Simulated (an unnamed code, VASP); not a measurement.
**InSbMoO6 in VASP and in the unnamed code**

```xyz
18
Lattice="5.1665 0.0000 0.0000 0.0000 5.4036 0.0000 0.0000 0.0000 9.0451" Properties=species:S:1:pos:R:3 pbc="T T T"
In    0.0000    2.7018    4.7462
In    2.5832    0.0000    4.2989
Sb    0.0000    0.0000    6.9310
Sb    2.5832    2.7018    2.1141
Mo    2.5832    2.7018    7.3299
Mo    0.0000    0.0000    1.7152
O     1.1344    0.9786    5.5252
O     4.0321    4.4250    5.5252
O     3.7177    1.7232    3.5199
O     1.4488    3.6804    3.5199
O     1.2898    3.6638    6.3921
O     3.8767    1.7398    6.3921
O     3.8730    4.4417    2.6530
O     1.2935    0.9620    2.6530
O     1.7937    1.5819    8.3742
O     3.3728    3.8218    8.3742
O     4.3769    1.1200    0.6709
O     0.7896    4.2837    0.6709
```

Alike in both runs: functional PBE; dispersion D3(BJ); k mesh 4 × 4 × 2; occupations gaussian, width 0.1 eV; no spin polarisation.

The unnamed code relaxed the structure, and its values are those at the end. VASP's run is a single point on that final structure, the one shown.

|  | VASP | unnamed code |
| --- | --- | --- |
| version | VASP 6.6.1 | unnamed code |
| potentials or method | VASP PAW PBE potentials, release 64 (In_d, Sb_d_GW, Mo_sv, O) | scalar-relativistic, plane waves, PAW |
| plane-wave cutoff (eV) | 700 | 600 |
| valence electrons in the cell | 156 | 156 |

```csv
,VASP,unnamed code,unnamed code less VASP
gap on the k mesh at the Fermi level (eV),2.44,2.45,+0.004
least direct gap on the mesh (eV),2.70,2.71,+0.004
pressure (GPa),0.1,0.0,-0.13
rms of the force components (eV/Å),0.037,0.016,-0.0214
```

Neither program's run includes spin-orbit coupling.

Cost of the runs:

- unnamed code: 88 s of wall time on 8 threads of an Intel Xeon at 2.7 GHz, started by `dft run input.yaml --threads 8 --pin off --max-ram 20480MiB --backend cpu --events-out ev --progress --plain --runs-dir out`.

Each run was timed once on a shared host, so it is rough. The unnamed code's time covers its whole relaxation, of 7 steps. The unnamed code was a development build.
